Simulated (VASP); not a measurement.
# BiAu (P-1) in VASP: single point with PBE

Aim: the single point of BiAu with PBE.

Everything below comes from runs of VASP 6.6.1. Logs are shortened: lines on timing, memory, paths and dates and some standing lists are left out, and cuts for length are marked.

### Step 1. The cell of the first run

The typed cell holds 2 atoms: a = 2.979 Å, b = 3.064 Å, c = 5.464 Å, α = 91.32°, β = 93.56°, γ = 87.40°.

### Step 2. Single point, PBE (strained)

File INCAR:

```
ALGO     = Normal         # electronic algorithm
EDIFF    = 1E-6           # SCF threshold, eV
ENCUT    = 500            # plane-wave cutoff, eV
GGA      = PE             # functional
GGA_COMPAT= False        
ISIF     = 2              # what is computed and relaxed
ISMEAR   = 0              # smearing method
LASPH    = True           # aspherical terms in the spheres
LCHARG   = True           # write CHGCAR
LELF     = True           # ELF
LREAL    = False          # projectors in reciprocal space
LVHAR    = True         
LWAVE    = False          # write WAVECAR
NBANDS   = 20             # bands
NELM     = 120            # most SCF steps
PREC     = Accurate       # precision mode
SIGMA    = 0.1            # smearing width, eV
```

File KPOINTS:

```
k-points
0
Gamma
  14 14 8
```

File POSCAR:

```
BiAu
1.0
    2.1538829178     -2.0565934211     -0.0610356444
    2.2145851740      2.1179082182     -0.0013018071
   -0.2427387258      0.0751125844      5.4585725510
Bi Au
1 1
Direct
    0.0000000000      0.0000000000      0.5000000000
    0.0000000000      0.0000000000      0.0000000000
```

Potentials or basis: VASP PAW PBE potentials, release 64 (Bi_d, Au).

Launch:

```sh
$ cat potpaw_PBE.64/Bi_d/POTCAR potpaw_PBE.64/Au/POTCAR > POTCAR
$ mpirun -np 1 vasp_std > vasp.out
```

OUTCAR:

```text
EDIFF = 1E-6
   ENCUT = 500
   GGA = PE
   ISIF = 2
   ISMEAR = 0
   LASPH = True
   LREAL = False
   NELM = 120
   PREC = Accurate

 ion  position               nearest neighbor table
   1  0.000  0.000  0.500-   2 2.73   2 2.73
   2  0.000  0.000  0.000-   1 2.73   1 2.73

  LATTYP: Found a triclinic cell.
 ALAT       =     2.9786764633
 B/A-ratio  =     2.0341432549
 C/A-ratio  =     1.0287449452
 COS(alpha) =     0.0015495707
 COS(beta)  =     0.0453966695
 COS(gamma) =     0.4356191859

  Lattice vectors:

 A1 = (  -2.1538829178,   2.0565934211,   0.0610356444)
 A2 = (  -1.9111441920,   1.9814808367,  -5.3975369066)
 A3 = (  -2.2145851740,  -2.1179082182,   0.0013018071)

Analysis of symmetry for initial positions (statically):
=====================================================================
 Subroutine PRICEL returns:
 Original cell was already a primitive cell.

 Routine SETGRP: Setting up the symmetry group for a
 triclinic supercell.

 Subroutine GETGRP returns: Found  2 space group operations
 (whereof  2 operations were pure point group operations)
 out of a pool of  2 trial point group operations.

The static configuration has the point symmetry S_2 .

Analysis of symmetry for dynamics (positions and initial velocities):
=====================================================================
 Subroutine PRICEL returns:
 Original cell was already a primitive cell.

 Routine SETGRP: Setting up the symmetry group for a
 triclinic supercell.

 Subroutine GETGRP returns: Found  2 space group operations
 (whereof  2 operations were pure point group operations)
 out of a pool of  2 trial point group operations.

The dynamic configuration has the point symmetry S_2 .

 Subroutine INISYM returns: Found  2 space group operations
 (whereof  2 operations are pure point group operations),
 and found     1 'primitive' translations

----------------------------------------------------------------------------------------

                                     Primitive cell

  volume of cell :      49.7196

  direct lattice vectors                    reciprocal lattice vectors
     2.153882918 -2.056593421 -0.061035644     0.232520956 -0.243126516  0.013685575
[... 80 lines left out ...]
   ISPIN  =      1    spin polarized calculation?
   LNONCOLLINEAR =      F non collinear calculations
   LSORBIT =      F    spin-orbit coupling
   LASPH  =      T    aspherical Exc in radial PAW
   ENCUT  =  500.0 eV  36.75 Ry    6.06 a.u.   5.43  5.59  9.96*2*pi/ulx,y,z
   NELM   =    120;   NELMIN=  2; NELMDL= -5     # of ELM steps
   EDIFF  = 0.1E-05   stopping-criterion for ELM
   LREAL  =      F    real-space projection
   EDIFFG = 0.1E-04   stopping-criterion for IOM
   NSW    =      0    number of steps for IOM
   IBRION =     -1    ionic relax: 0-MD 1-quasi-New 2-CG
   NFREE  =      0    steps in history (QN), initial steepest desc. (CG)
   ISIF   =      2    stress and relaxation
   ISYM   =      2    0-nonsym 1-usesym 2-fastsym
   POTIM  = 0.5000    time-step for ionic-motion
   TEBEG  =    0.0;   TEEND  =   0.0 temperature during run
   PSTRESS=    0.0 pullay stress
   NELECT =      26.0000    total number of electrons
   NUPDOWN=      -1.0000    fix difference up-down
   EMIN   =  10.00;   EMAX   =-10.00  energy-range for DOS
   EFERMI =   0.00;   METHOD = LEGACY
   ISMEAR =     0;   SIGMA  =   0.10  broadening in eV -4-tet -1-fermi 0-gaus
   EFERMI_NEDOS =   21; number of points for ismear=-14 and -15
   IALGO  =     38    algorithm
   IMIX   =      4    mixing-type and parameters
     AMIX     =   0.40;   BMIX     =  1.00
     AMIX_MAG =   1.60;   BMIX_MAG =  1.00
  volume/ion in A,a.u.               =      24.86       167.76
  Fermi-wavevector in a.u.,A,eV,Ry     =   1.318935  2.492425 23.668548  1.739589
  Thomas-Fermi vector in A             =   2.448869
   LORBIT       =      0    0 simple, 1 ext, 2 COOP (PROOUT), +10 PAW based schemes
   GGA     = PE    functional components
   LHFCALC =     F    Hartree Fock is set to
   AEXX    =    0.0000 exact exchange contribution
   IVDW    =     0    specifies the selected vdW correction
   LEPSILON=     F    determine dielectric tensor
   LRPA    =     F    only Hartree local field effects (RPA)
 non-spin polarized calculation
 Gauss-broadening in eV      SIGMA  =   0.10
  energy-cutoff  :      500.00
  volume of cell :       49.72
 maximum number of plane-waves:      1278
 NGX is ok and might be reduce to    24
   NGX = 11   NGY = 11   NGZ = 19

 number of electron      25.9999996 magnetization

 Free energy of the ion-electron system (eV)
  ---------------------------------------------------
  ext. energy  EPLUGINS =         0.00000000
  ---------------------------------------------------
  free energy    TOTEN  =        -6.51616194 eV

  energy without entropy =       -6.51241105  energy(sigma->0) =       -6.51428650

 E-fermi :   7.8614     XC(G=0): -10.8593

 val. band max:        7.8592702756   @ k =   0.2857   0.2857   0.5000
 cond. band min:       7.8632399915   @ k =  -0.2857   0.2143   0.1250
 fundamental gap:      0.0039697159
 Fermi energy:         7.8613686004

 k-point     1 :       0.0000    0.0000    0.0000
  band No.  band energies     occupation
      1     -15.6341      2.00000
      2     -15.3480      2.00000
      3     -15.0318      2.00000
      4     -15.0188      2.00000
      5     -14.9898      2.00000
      6      -6.0288      2.00000
[... 541 lines left out ...]
     19      19.4789      0.00000
     20      19.8564      0.00000

 [... further k-points ...]

------------------------ aborting loop because EDIFF is reached ----------------------------------------

  FORCE on cell =-STRESS in cart. coord.  units (eV):
  Direction    XX          YY          ZZ          XY          YZ          ZX
  --------------------------------------------------------------------------------------
  -------------------------------------------------------------------------------------
  Total        2.3887673      2.4360725      3.9506877     -0.5753651      0.0515632     -0.1175942
  in kB       76.9762282     78.5006022    127.3079384    -18.5407076      1.6615856     -3.7893847
  external PRESSURE =      94.2615896 kB  Pullay stress =       0.0000000 kB

 VOLUME and BASIS-vectors are now :
 -----------------------------------------------------------------------------
  energy-cutoff  :      500.00
  volume of cell :       49.72
      direct lattice vectors                 reciprocal lattice vectors
     2.153882918 -2.056593421 -0.061035644     0.232520956 -0.243126516  0.013685575
     2.214585174  2.117908218 -0.001301807     0.225695208  0.236170562  0.006786680
    -0.242738726  0.075112584  5.458572551     0.002653785 -0.002662223  0.183352723

 POSITION                                       TOTAL-FORCE (eV/Angst)
 -----------------------------------------------------------------------------------
     -0.12137      0.03756      2.72929         0.000000     -0.000000      0.000000
      0.00000      0.00000      0.00000         0.000000      0.000000     -0.000000
 -----------------------------------------------------------------------------------
    total drift:                                0.000000     -0.000000     -0.000000

  FREE ENERGIE OF THE ION-ELECTRON SYSTEM (eV)
  ---------------------------------------------------
  free  energy   TOTEN  =        -6.5161619445 eV

  energy  without entropy=       -6.5124110460  energy(sigma->0) =       -6.51428650
```

OSZICAR:

```text
N       E                     dE             d eps       ncg     rms          rms(c)
DAV:   1     0.226661680712E+03    0.22666E+03   -0.13362E+04 31888   0.147E+03
DAV:   2     0.874102866348E+01   -0.21792E+03   -0.20961E+03 32012   0.389E+02
DAV:   3    -0.639198526647E+01   -0.15133E+02   -0.14965E+02 36760   0.105E+02
DAV:   4    -0.678012860313E+01   -0.38814E+00   -0.38785E+00 38040   0.167E+01
DAV:   5    -0.679287108454E+01   -0.12742E-01   -0.12742E-01 40656   0.293E+00    0.512E+00
DAV:   6    -0.654349409137E+01    0.24938E+00   -0.14353E+00 34604   0.761E+00    0.405E+00
DAV:   7    -0.652142679064E+01    0.22067E-01   -0.68020E-02 35444   0.222E+00    0.232E+00
DAV:   8    -0.651666244338E+01    0.47643E-02   -0.20801E-02 44328   0.117E+00    0.228E-01
DAV:   9    -0.651634820722E+01    0.31424E-03   -0.51665E-03 39416   0.722E-01    0.787E-02
DAV:  10    -0.651615668994E+01    0.19152E-03   -0.74854E-04 35672   0.214E-01    0.140E-02
DAV:  11    -0.651616306049E+01   -0.63706E-05   -0.66008E-05 36852   0.570E-02    0.938E-03
DAV:  12    -0.651616171176E+01    0.13487E-05   -0.83044E-06 35976   0.234E-02    0.318E-03
DAV:  13    -0.651616194455E+01   -0.23279E-06   -0.58586E-07 19924   0.821E-03
   1 F= -.65161619E+01 E0= -.65142865E+01  d E =-.375090E-02
```

Wall time 11 min (1 thread of Intel Xeon 8259CL, shared host); peak memory 0.77 GiB.

What came out:

```
Free energy            : -6.5162 eV
Pressure               : 9.4 GPa
Band gap on the k mesh : zero (bands 13 and 14 overlap by 5.62 eV)
```

Caveat: the cell differs from its parent crystal (strained); the cell stands under pressure; spin-orbit coupling is left out, which moves the levels of the heavy elements.
